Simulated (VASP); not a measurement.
Here is a VASP 6.6.1 calculation.

Contents of INCAR:

```
SYSTEM = LaBiOF
PREC = Accurate
ENCUT = 520
EDIFF = 1E-6
ISMEAR = 1
SIGMA = 0.001
LREAL = .FALSE.
LASPH = .TRUE.
NELM = 100
ALGO = Normal
ISIF = 2
LWAVE = .FALSE.
LCHARG = .FALSE.
GGA = PE
NBANDS = 49
ISYM = 0
```

Contents of KPOINTS:

```
Automatic mesh
0
G
  4 4 1
  0 0 0
```

File POSCAR:

```
LaBiOF
1.0
    2.7747550000      2.7725170000     -0.0002050000
    2.7932070000     -2.7909690000     -0.0047500000
    0.0125630000     -0.0115220000    -14.1509280000
O Bi F La
2 2 2 2
Direct
    0.2627260266      0.2458648045      0.0009831358
    0.7551812590      0.7534519692      0.9951214713
    0.2669290814      0.7580144180      0.9138755219
    0.7455375644      0.2409640347      0.0942041812
    0.2565539204      0.2386731258      0.5018929295
    0.7470484137      0.7414335096      0.4975252539
    0.2444610213      0.7322921975      0.6007216981
    0.7378569015      0.2471847324      0.3985312915
```

Potentials or basis: VASP PAW PBE potentials, release 64 (O, Bi_d, F, La).

Run with:

```sh
$ cat potpaw_PBE.64/O/POTCAR potpaw_PBE.64/Bi_d/POTCAR potpaw_PBE.64/F/POTCAR potpaw_PBE.64/La/POTCAR > POTCAR
$ mpirun -np 1 vasp_std > vasp.out
```

(1) Predict the band gap on the k mesh.

(2) Estimate the largest force.

(3) Estimate the pressure.

Answers

(1) zero (bands 39 and 40 overlap by 0.85 eV).

(2) 1.957 eV/Å.

(3) 1.8 GPa.

Caveat: the k points lie up to 0.44 Å⁻¹ apart, too coarse for converged energies and pressures of a metal; spin-orbit coupling is left out, which moves the levels of the heavy elements; forces of over 1 eV/Å act on the atoms, so gaps and moduli don't describe the material at rest.

Cost: the PBE single point behind this (8 atoms in its input) took 2.1 min on one MPI rank of Intel Xeon 6975P-C (Granite Rapids). The host was shared, so the time is rough.
